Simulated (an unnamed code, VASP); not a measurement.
## CoO: VASP beside the unnamed code

```
Co O
1.0
     2.59588    0.00000    0.00000
     0.00000    2.59588    0.00000
     0.00000    0.00000    2.59588
Co O
1 1
Direct
  0.00000 0.00000 0.00000
  0.50000 0.50000 0.50000
```

Alike in both runs: task single point; functional r2SCAN; k mesh 10 × 10 × 10; occupations gaussian, width 0.02 eV; no spin polarisation; Hubbard terms Co d U = 3.32 eV.

```csv
,VASP,unnamed code
version,VASP 6.6.1,unnamed code
potentials or method,"VASP PAW PBE potentials, release 64 (Co_sv, O_h)","scalar-relativistic, plane waves, PAW"
plane-wave cutoff (eV),1480,500
valence electrons in the cell,23,23
```

The unnamed code gave:

| Item | Value |
| --- | --- |
| gap on the k mesh at the Fermi level (eV) | none |
| pressure (GPa) | -15.1 |

Question: What did VASP give for the same quantities?

Answer: gap on the k mesh at the Fermi level (eV): none; pressure (GPa): -16.0.

VASP's potentials were made for PBE, not for r2SCAN. The programs project onto different local orbitals, so the same U acts differently, and such runs can settle in different states. A gap of «none» marks a metal or a gap that the smearing closes. The unnamed code's warnings: filled band counts differ across k points.

Run times:

|  | VASP | unnamed code |
| --- | --- | --- |
| wall time | not given | 1.9 s |
| run on | 1 core | 1 thread |
| processor | AMD EPYC 9R45 (Zen 5) | AMD EPYC 9R45 (Zen 5) |
| launch command | `mpirun -np 1 vasp_std > vasp.out` | `dft run input.yaml --threads 1 --pin off --max-ram 2560MiB --backend cpu --events-out ev --progress --plain --runs-dir out` |

Each run was timed once on a host shared with other jobs, which can slow it. A run may also have computed things that aren't shown. The unnamed code was a development build.
